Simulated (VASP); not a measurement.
# Te2Mo (P2_1/m) in VASP: single point with LDA

Aim: the single point of Te2Mo with LDA.

Everything below comes from runs of VASP 6.6.1. Logs are shortened: lines on timing, memory, paths and dates and some standing lists are left out, and cuts for length are marked.

### 1 The cell of the first run

It takes space group P2_1/m (No. 11, monoclinic). Conventional cell: a = 6.294 Å, b = 3.439 Å, c = 13.366 Å, α = 90.00°, β = 93.86°, γ = 90.00°. Te (site symmetry m) has 3 Mo at 2.76 to 2.78 Å and 10 Te at 3.41 to 3.69 Å within 3.7 Å. Te (site symmetry m) has 3 Mo at 2.68 Å and 9 Te at 3.44 to 3.77 Å within 3.8 Å. Within 3.8 Å of Te (site symmetry m) lie 3 Mo at 2.68 Å and 9 Te at 3.44 to 3.77 Å. Within 3.7 Å of Te (site symmetry m) lie 3 Mo at 2.76 to 2.78 Å and 10 Te at 3.41 to 3.69 Å. Within 3.5 Å of Mo (site symmetry m) lie 6 Te at 2.68 to 2.78 Å and 4 Mo at 2.86 to 3.44 Å. Mo (site symmetry m) has 6 Te at 2.68 to 2.78 Å and 4 Mo at 2.86 to 3.44 Å within 3.5 Å.

### 2 Single point, LDA

The input, INCAR:

```
  PREC = Accurate
  ENCUT = 520
  EDIFF = 1E-6
  ISMEAR = 0
  SIGMA = 0.1
  LREAL = False
  LASPH = True
  NELM = 60
  ALGO = Fast
  ISIF = 2
  LWAVE = False
  LCHARG = False
  NBANDS = 64
  KPAR = 4
```

The input, KPOINTS:

```
regular mesh
0
Gamma
  6 10 4
```

The input, POSCAR:

```
Te2Mo
1.0
    6.2931562496      0.0000000000     -0.0789557758
    0.0000000000      3.4388338389      0.0000000000
   -0.7313141062      0.0000000000     13.3462663255
Te Mo
8 4
Direct
    0.4126374781      0.0000000000      0.8951850978
    0.5873625219      0.5000000000      0.1048149022
    0.9048323805      0.5000000000      0.8469791077
    0.0951676195      0.0000000000      0.1530208923
    0.4428821742      0.5000000000      0.6524330164
    0.5571178258      0.0000000000      0.3475669836
    0.9446665876      0.0000000000      0.6051588817
    0.0553334124      0.5000000000      0.3948411183
    0.8180892754      0.0000000000      0.9921465116
    0.1819107246      0.5000000000      0.0078534884
    0.6802593108      0.5000000000      0.4934907620
    0.3197406892      0.0000000000      0.5065092380
```

Potentials or basis: VASP PAW LDA potentials, release 64 (Te, Mo_sv).

Run with:

```console
> cat potpaw_LDA.64/Te/POTCAR potpaw_LDA.64/Mo_sv/POTCAR > POTCAR
> mpirun -np 4 vasp_std > vasp.out
```

OUTCAR:

```text
PREC = Accurate
   ENCUT = 520
   EDIFF = 1E-6
   ISMEAR = 0
   LREAL = False
   LASPH = True
   NELM = 60
   ISIF = 2

 ion  position               nearest neighbor table
   1  0.413  0.000  0.895-  10 2.76  10 2.76   9 2.78   2 3.41   2 3.41   3 3.64   3 3.64   3 3.65
                             3 3.65
   2  0.587  0.500  0.105-   9 2.76   9 2.76  10 2.78   1 3.41   1 3.41   4 3.64   4 3.64   4 3.65
                             4 3.65
   3  0.905  0.500  0.847-  10 2.68   9 2.68   9 2.68   1 3.64   1 3.64   1 3.65   1 3.65
   4  0.095  0.000  0.153-   9 2.68  10 2.68  10 2.68   2 3.64   2 3.64   2 3.65   2 3.65
   5  0.443  0.500  0.652-  12 2.68  12 2.68  11 2.68   7 3.59   7 3.59
   6  0.557  0.000  0.348-  11 2.68  11 2.68  12 2.68   8 3.59   8 3.59
   7  0.945  0.000  0.605-  11 2.76  11 2.76  12 2.78   8 3.41   8 3.41   5 3.59   5 3.59
   8  0.055  0.500  0.395-  12 2.76  12 2.76  11 2.78   7 3.41   7 3.41   6 3.59   6 3.59
   9  0.818  0.000  0.992-   4 2.68   3 2.68   3 2.68   2 2.76   2 2.76   1 2.78  10 2.86  10 2.86

  10  0.182  0.500  0.008-   3 2.68   4 2.68   4 2.68   1 2.76   1 2.76   2 2.78   9 2.86   9 2.86

  11  0.680  0.500  0.493-   6 2.68   6 2.68   5 2.68   7 2.76   7 2.76   8 2.78  12 2.86  12 2.86

  12  0.320  0.000  0.507-   5 2.68   5 2.68   6 2.68   8 2.76   8 2.76   7 2.78  11 2.86  11 2.86

  LATTYP: Found a simple monoclinic cell.
 ALAT       =     6.2936515312
 B/A-ratio  =     0.5463972420
 C/A-ratio  =     2.1237730702
 COS(beta)  =    -0.0672355374

  Lattice vectors:

 A1 = (   6.2931562496,   0.0000000000,  -0.0789557758)
 A2 = (   0.0000000000,   3.4388338389,   0.0000000000)
 A3 = (  -0.7313141062,   0.0000000000,  13.3462663255)

Analysis of symmetry for initial positions (statically):
=====================================================================
 Subroutine PRICEL returns:
 Original cell was already a primitive cell.

 Routine SETGRP: Setting up the symmetry group for a
 simple monoclinic supercell.

 Subroutine GETGRP returns: Found  4 space group operations
 (whereof  2 operations were pure point group operations)
 out of a pool of  4 trial point group operations.

The static configuration has the point symmetry C_1h.
 The point group associated with its full space group is C_2h.

Analysis of symmetry for dynamics (positions and initial velocities):
=====================================================================
 Subroutine PRICEL returns:
 Original cell was already a primitive cell.

 Routine SETGRP: Setting up the symmetry group for a
 simple monoclinic supercell.

 Subroutine GETGRP returns: Found  4 space group operations
 (whereof  2 operations were pure point group operations)
 out of a pool of  4 trial point group operations.

The dynamic configuration has the point symmetry C_1h.
[... 132 lines left out ...]
   NUPDOWN=      -1.0000    fix difference up-down
   EMIN   =  10.00;   EMAX   =-10.00  energy-range for DOS
   EFERMI =   0.00;   METHOD = LEGACY
   ISMEAR =     0;   SIGMA  =   0.10  broadening in eV -4-tet -1-fermi 0-gaus
   EFERMI_NEDOS =   21; number of points for ismear=-14 and -15
   IALGO  =     68    algorithm
   IMIX   =      4    mixing-type and parameters
     AMIX     =   0.40;   BMIX     =  1.00
     AMIX_MAG =   1.60;   BMIX_MAG =  1.00
  volume/ion in A,a.u.               =      24.05       162.31
  Fermi-wavevector in a.u.,A,eV,Ry     =   1.164946  2.201428 18.464445  1.357098
  Thomas-Fermi vector in A             =   2.301477
   LORBIT       =      0    0 simple, 1 ext, 2 COOP (PROOUT), +10 PAW based schemes
   GGA     = CA    functional components
   LHFCALC =     F    Hartree Fock is set to
   AEXX    =    0.0000 exact exchange contribution
   IVDW    =     0    specifies the selected vdW correction
   LEPSILON=     F    determine dielectric tensor
   LRPA    =     F    only Hartree local field effects (RPA)
 non-spin polarized calculation
 RMM-DIIS sequential band-by-band and
 Gauss-broadening in eV      SIGMA  =   0.10
  energy-cutoff  :      520.00
  volume of cell :      288.63
 maximum number of plane-waves:      7812
   NGX = 23   NGY = 13   NGZ = 49

 number of electron     103.9999991 magnetization

 Free energy of the ion-electron system (eV)
  ---------------------------------------------------
  ext. energy  EPLUGINS =         0.00000000
  ---------------------------------------------------
  free energy    TOTEN  =       -82.30995623 eV

  energy without entropy =      -82.28796029  energy(sigma->0) =      -82.29895826

 E-fermi :   8.8656     XC(G=0): -10.8372

 val. band max:        8.8605321941   @ k =   0.1667   0.2000   0.2500
 cond. band min:       8.8675123486   @ k =   0.1667   0.2000  -0.0000
 fundamental gap:      0.0069801545
 Fermi energy:         8.8655724373

 k-point     1 :       0.0000    0.0000    0.0000
  band No.  band energies     occupation
      1     -51.8897      2.00000
      2     -51.8777      2.00000
      3     -51.8209      2.00000
      4     -51.8084      2.00000
      5     -26.3723      2.00000
      6     -26.3624      2.00000
[... 1597 lines left out ...]
     63      11.1566      0.00000
     64      11.1567      0.00000

 [... further k-points ...]
[... 5 lines left out ...]
  --------------------------------------------------------------------------------------
  -------------------------------------------------------------------------------------
  Total        0.5715981      0.4244639      0.4364452      0.0000000      0.0000000     -0.0000174
  in kB        3.1729305      2.3561914      2.4226993      0.0000000      0.0000000     -0.0000967
  external PRESSURE =       2.6506070 kB  Pullay stress =       0.0000000 kB

 VOLUME and BASIS-vectors are now :
 -----------------------------------------------------------------------------
  energy-cutoff  :      520.00
  volume of cell :      288.63
      direct lattice vectors                 reciprocal lattice vectors
     6.293156250  0.000000000 -0.078955776     0.159012094  0.000000000  0.008713133
     0.000000000  3.438833839  0.000000000     0.000000000  0.290796254  0.000000000
    -0.731314106  0.000000000 13.346266326     0.000940707  0.000000000  0.074978869

 POSITION                                       TOTAL-FORCE (eV/Angst)
 -----------------------------------------------------------------------------------
      1.94213      0.00000     11.91480         0.002988      0.000000     -0.027950
      3.61971      1.71942      1.35251        -0.002988      0.000000      0.027950
      5.07484      1.71942     11.23257         0.004480      0.000000     -0.055337
      0.48700      0.00000      2.03474        -0.004480      0.000000      0.055337
      2.30999      1.71942      8.67258         0.004100      0.000000      0.055159
      3.25185      0.00000      4.59473        -0.004100      0.000000     -0.055159
      5.50237      0.00000      8.00202         0.002640      0.000000      0.028103
      0.05947      1.71942      5.26529        -0.002640      0.000000     -0.028103
      4.42279      0.00000     13.17686        -0.031580      0.000000      0.008862
      1.13905      1.71942      0.09045         0.031580      0.000000     -0.008862
      3.92008      1.71942      6.53255         0.029464      0.000000      0.011466
      1.64176      0.00000      6.73476        -0.029464      0.000000     -0.011466
 -----------------------------------------------------------------------------------
    total drift:                               -0.000000      0.000000      0.000000

  FREE ENERGIE OF THE ION-ELECTRON SYSTEM (eV)
  ---------------------------------------------------
  free  energy   TOTEN  =       -82.3099562304 eV

  energy  without entropy=      -82.2879602923  energy(sigma->0) =      -82.29895826
```

stdout:

```text
POSCAR found type information on POSCAR TeMo
 POSCAR found :  2 types and      12 ions
 scaLAPACK will be used
 LDA part: xc-table for (Slater(with rela. corr.)+CA(PZ))
 , standard interpolation
 POSCAR, INCAR and KPOINTS ok, starting setup
 FFT: planning ... GRIDC
 FFT: planning ... GRID_SOFT
 FFT: planning ... GRID
 WAVECAR not read
 entering main loop
```

Wall time 18 min (4 MPI ranks of Oxide Virtual Turin-like, shared host); peak memory 1.1 GiB.

Results:

| Quantity | Value |
| --- | --- |
| Free energy | -82.3100 eV |
| Pressure | 0.3 GPa |
| Largest force | 0.056 eV/Å |
| Band gap on the k mesh | zero (bands 52 and 53 overlap by 0.47 eV) |

Forces in eV/Å, atoms in the order of the input:
```
Te   0.003  0.000 -0.028
Te  -0.003  0.000  0.028
Te   0.004  0.000 -0.055
Te  -0.004  0.000  0.055
Te   0.004  0.000  0.055
Te  -0.004  0.000 -0.055
Te   0.003  0.000  0.028
Te  -0.003  0.000 -0.028
Mo  -0.032  0.000  0.009
Mo   0.032  0.000 -0.009
Mo   0.029  0.000  0.011
Mo  -0.029  0.000 -0.011
```

Stress tensor (GPa, compression positive):
```
0.32 0.00 0.00
0.00 0.24 0.00
0.00 0.00 0.24
```

Caveat: spin-orbit coupling is left out, which moves the levels of the heavy elements.
